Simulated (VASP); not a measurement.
# Co in VASP: further runs

Co is run at these levels: PBE; tasks: single point.

Everything below comes from runs of VASP 6.6.1. Logs are shortened: lines on timing, memory, paths and dates and some standing lists are left out, and cuts for length are marked.

## Step 1: The cell of the first run

The typed cell holds 1 atom: a = 2.279 Å, b = 2.279 Å, c = 2.281 Å, α = 90.00°, β = 90.00°, γ = 90.00°.

The cell was generated, and may not be a known phase.

## Step 2: Single point, PBE, collinear spin, ferromagnetic start

Input file INCAR:

```
SYSTEM = Co
ALGO = Normal
EDIFF = 1E-6
ENCUT = 600
GGA = PE
GGA_COMPAT = .FALSE.
ISIF = 2
ISMEAR = 0
ISPIN = 2
LASPH = .TRUE.
LCHARG = .FALSE.
LMAXMIX = 4
LORBIT = 11
LREAL = .FALSE.
LWAVE = .FALSE.
MAGMOM = 3
NBANDS = 14
NELM = 200
PREC = Accurate
SIGMA = 0.1
```

Input file KPOINTS:

```
k-points
0
G
  8 8 8
  0 0 0
```

Input file POSCAR:

```
Co
1.0
    2.2788872879      0.0000000000      0.0000000000
    0.0000000000      2.2788872879      0.0000000000
    0.0000000000      0.0000000000      2.2807376851
Co
1
Direct
    0.0000000000      0.0000000000      0.5000000000
```

Potentials or basis: VASP PAW PBE potentials, release 64 (Co).

Launch:

```bash
cat potpaw_PBE.64/Co/POTCAR > POTCAR
mpirun -np 1 vasp_std > vasp.out
```

OUTCAR:

```text
SYSTEM = Co
   EDIFF = 1E-6
   ENCUT = 600
   GGA = PE
   ISIF = 2
   ISMEAR = 0
   ISPIN = 2
   LASPH = .TRUE.
   LORBIT = 11
   LREAL = .FALSE.
   NELM = 200
   PREC = Accurate

 ion  position               nearest neighbor table
   1  0.000  0.000  0.500-

  LATTYP: Found a simple tetragonal cell.
 ALAT       =     2.2788872879
 C/A-ratio  =     1.0008119740

  Lattice vectors:

 A1 = (   2.2788872879,   0.0000000000,   0.0000000000)
 A2 = (   0.0000000000,   2.2788872879,   0.0000000000)
 A3 = (   0.0000000000,   0.0000000000,   2.2807376851)

Analysis of symmetry for initial positions (statically):
=====================================================================
 Subroutine PRICEL returns:
 Original cell was already a primitive cell.

 Routine SETGRP: Setting up the symmetry group for a
 simple tetragonal supercell.

 Subroutine GETGRP returns: Found 16 space group operations
 (whereof 16 operations were pure point group operations)
 out of a pool of 16 trial point group operations.

The static configuration has the point symmetry D_4h.

Analysis of symmetry for dynamics (positions and initial velocities):
=====================================================================
 Subroutine PRICEL returns:
 Original cell was already a primitive cell.

 Routine SETGRP: Setting up the symmetry group for a
 simple tetragonal supercell.

 Subroutine GETGRP returns: Found 16 space group operations
 (whereof 16 operations were pure point group operations)
 out of a pool of 16 trial point group operations.

The dynamic configuration has the point symmetry D_4h.

Analysis of structural, dynamic, and magnetic symmetry:
=====================================================================
 Subroutine PRICEL returns:
 Original cell was already a primitive cell.

 Routine SETGRP: Setting up the symmetry group for a
 simple tetragonal supercell.

 Subroutine GETGRP returns: Found 16 space group operations
 (whereof 16 operations were pure point group operations)
 out of a pool of 16 trial point group operations.

The overall configuration has the point symmetry D_4h.

 Subroutine INISYM returns: Found 16 space group operations
 (whereof 16 operations are pure point group operations),
 and found     1 'primitive' translations

----------------------------------------------------------------------------------------

                                     Primitive cell

  volume of cell :      11.8446

  direct lattice vectors                    reciprocal lattice vectors
[... 125 lines left out ...]
 Free energy of the ion-electron system (eV)
  ---------------------------------------------------
  ext. energy  EPLUGINS =         0.00000000
  ---------------------------------------------------
  free energy    TOTEN  =        -6.26330095 eV

  energy without entropy =       -6.25846986  energy(sigma->0) =       -6.26088540

 E-fermi :   9.3763     XC(G=0): -12.8003

 val. band max:        9.3484961706   @ k =   0.2500   0.0000   0.5000
 cond. band min:       9.3802075452   @ k =   0.3750   0.0000   0.0000
 fundamental gap:      0.0317113746
 Fermi energy:         9.3762742725

 spin component 1

 k-point     1 :       0.0000    0.0000    0.0000
  band No.  band energies     occupation
      1       0.7077      1.00000
      2       4.7827      1.00000
      3       4.7862      1.00000
      4       8.3853      1.00000
      5       8.3853      1.00000
      6       8.3871      1.00000
      7      29.1676      0.00000
      8      29.2146      0.00000
      9      29.2146      0.00000
     10      33.2639      0.00000
     11      33.2926      0.00000
     12      37.8959      0.00000
     13      46.0829      0.00000
     14      50.9951      0.00000
[... 379 lines left out ...]
      3       5.7484      1.00000
      4       6.7968      1.00000
      5       8.1392      1.00000
      6      10.2047      0.00000
      7      13.5442      0.00000
      8      30.9686      0.00000
      9      31.7126      0.00000
     10      32.8941      0.00000
     11      34.6134      0.00000
     12      43.7291      0.00000
     13      44.5205      0.00000
     14      45.4444      0.00000

 [... further k-points ...]

 spin component 2

 k-point     1 :       0.0000    0.0000    0.0000
  band No.  band energies     occupation
      1       0.8783      1.00000
      2       6.0078      1.00000
      3       6.0115      1.00000
      4      10.6076      0.00000
      5      10.6076      0.00000
      6      10.6108      0.00000
      7      29.5623      0.00000
      8      29.6096      0.00000
      9      29.6096      0.00000
     10      33.5837      0.00000
     11      33.6115      0.00000
     12      37.9643      0.00000
     13      49.7659      0.00000
     14      51.2805      0.00000
[... 379 lines left out ...]
      3       7.0626      1.00000
      4       8.7832      1.00000
      5      10.3147      0.00000
      6      11.1870      0.00000
      7      14.5905      0.00000
      8      31.1379      0.00000
      9      31.8807      0.00000
     10      33.5311      0.00000
     11      35.1464      0.00000
     12      43.9143      0.00000
     13      44.6477      0.00000
     14      45.9179      0.00000

 [... further k-points ...]

------------------------ aborting loop because EDIFF is reached ----------------------------------------

  FORCE on cell =-STRESS in cart. coord.  units (eV):
  Direction    XX          YY          ZZ          XY          YZ          ZX
  --------------------------------------------------------------------------------------
  -------------------------------------------------------------------------------------
  Total        0.8212403      0.8212403      0.8048268      0.0000000      0.0000000      0.0000000
  in kB      111.0861258    111.0861258    108.8659261      0.0000000      0.0000000      0.0000000
  external PRESSURE =     110.3460592 kB  Pullay stress =       0.0000000 kB

 VOLUME and BASIS-vectors are now :
 -----------------------------------------------------------------------------
  energy-cutoff  :      600.00
  volume of cell :       11.84
      direct lattice vectors                 reciprocal lattice vectors
     2.278887288  0.000000000  0.000000000     0.438810645  0.000000000  0.000000000
     0.000000000  2.278887288  0.000000000     0.000000000  0.438810645  0.000000000
     0.000000000  0.000000000  2.280737685     0.000000000  0.000000000  0.438454631

 POSITION                                       TOTAL-FORCE (eV/Angst)
 -----------------------------------------------------------------------------------
      0.00000      0.00000      1.14037         0.000000      0.000000      0.000000
 -----------------------------------------------------------------------------------
    total drift:                                0.000000      0.000000      0.000000

  FREE ENERGIE OF THE ION-ELECTRON SYSTEM (eV)
  ---------------------------------------------------
  free  energy   TOTEN  =        -6.2633009513 eV

  energy  without entropy=       -6.2584698551  energy(sigma->0) =       -6.26088540

 total charge

# of ion       s       p       d       tot
------------------------------------------
    1        0.520   0.457   7.319   8.296

 magnetization (x)

# of ion       s       p       d       tot
------------------------------------------
    1        0.004   0.002   1.749   1.756
```

OSZICAR:

```text
N       E                     dE             d eps       ncg     rms          rms(c)
DAV:   1     0.288139198319E+02    0.28814E+02   -0.46916E+03  4472   0.945E+02
DAV:   2    -0.547372500844E+01   -0.34288E+02   -0.31444E+02  4548   0.152E+02
DAV:   3    -0.678707497375E+01   -0.13133E+01   -0.13032E+01  5048   0.300E+01
DAV:   4    -0.679825162690E+01   -0.11177E-01   -0.11172E-01  5240   0.255E+00
DAV:   5    -0.679848137024E+01   -0.22974E-03   -0.22972E-03  5310   0.345E-01    0.100E+01
DAV:   6    -0.640658405446E+01    0.39190E+00   -0.81317E+00  5634   0.342E+01    0.430E+00
DAV:   7    -0.627424702612E+01    0.13234E+00   -0.10868E+00  5152   0.114E+01    0.243E+00
DAV:   8    -0.626857357748E+01    0.56734E-02   -0.95251E-03  5242   0.676E-01    0.125E+00
DAV:   9    -0.626347576334E+01    0.50978E-02   -0.46831E-03  6038   0.461E-01    0.256E-01
DAV:  10    -0.626330421130E+01    0.17155E-03   -0.33795E-04  6376   0.116E-01    0.406E-02
DAV:  11    -0.626330113292E+01    0.30784E-05   -0.33288E-05  6232   0.359E-02    0.268E-02
DAV:  12    -0.626330095128E+01    0.18163E-06   -0.14948E-06  4262   0.109E-02
   1 F= -.62633010E+01 E0= -.62608854E+01  d E =-.483110E-02  mag=     1.7584
```

Wall time 30 s (1 thread of Intel Xeon (Emerald Rapids), shared host); peak memory 0.14 GiB.

What came out:

| Item | Value |
| --- | --- |
| Free energy | -6.2633 eV |
| Pressure | 11.0 GPa |
| Net moment | 1.76 μB per cell |
| Site moments | Co +1.76 μB |
| Valence electrons inside the program's atomic spheres | Co 8.30 |

Caveat: the cell stands under pressure.

## Step 3: Single point, PBE

This run uses another cell than the first one, of 11.88 Å³/atom.

Input file INCAR:

```
SYSTEM = Co
ALGO = Normal
EDIFF = 1E-6
ENCUT = 600
GGA = PE
GGA_COMPAT = .FALSE.
ISIF = 2
ISMEAR = -4
LASPH = .TRUE.
LCHARG = .FALSE.
LREAL = .FALSE.
LWAVE = .FALSE.
NBANDS = 10
NELM = 120
PREC = Accurate
SIGMA = 0.1
```

Input file KPOINTS:

```
k-points
0
G
  24 24 24
  0 0 0
```

Input file POSCAR:

```
Co
1.0
    2.2818994797      0.0000000000      0.0000000000
    0.0000000000      2.2818994797      0.0000000000
    0.0000000000      0.0000000000      2.2818994797
Co
1
Direct
    0.0000000000      0.0000000000      0.0000000000
```

Potentials or basis: VASP PAW PBE potentials, release 64 (Co).

Launch:

```bash
cat potpaw_PBE.64/Co/POTCAR > POTCAR
mpirun -np 1 vasp_std > vasp.out
```

Run time: 56 s. Hardware: 1 thread of Intel Xeon 8481C, shared host; peak memory 0.2 GiB.

The run converged. Its results:

| Property | Result |
| --- | --- |
| Free energy | -5.9901 eV |
| Pressure | -0.7 GPa |
| Band gap on the k mesh | zero (an odd number of electrons rules out a gap without spin polarisation) |

Levels at points of the mesh, in eV from the Fermi level:
```tsv
k point	band 1	band 2	band 3	band 4	band 5	band 6	band 7	band 8	band 9	band 10
(0.00, 0.00, 0.00)	-8.21	-3.58	-3.58	0.49	0.49	0.49	20.32	20.32	20.32	24.38
(0.50, 0.00, 0.00)	-3.86	-3.04	-1.15	-0.83	-0.83	0.61	4.87	24.38	27.40	28.32
(0.50, 0.50, 0.00)	-4.41	-2.58	-0.56	-0.56	1.39	5.59	5.59	12.00	13.17	31.70
(0.50, 0.50, 0.50)	-3.23	-3.23	-3.23	1.47	1.47	12.86	12.86	12.86	13.47	17.96
```

Caveat: the run has no spin polarisation; tetrahedron occupations give inexact forces and stress in metals.

The gap in the log of VASP goes by the Fermi energy; the results here count the filled bands.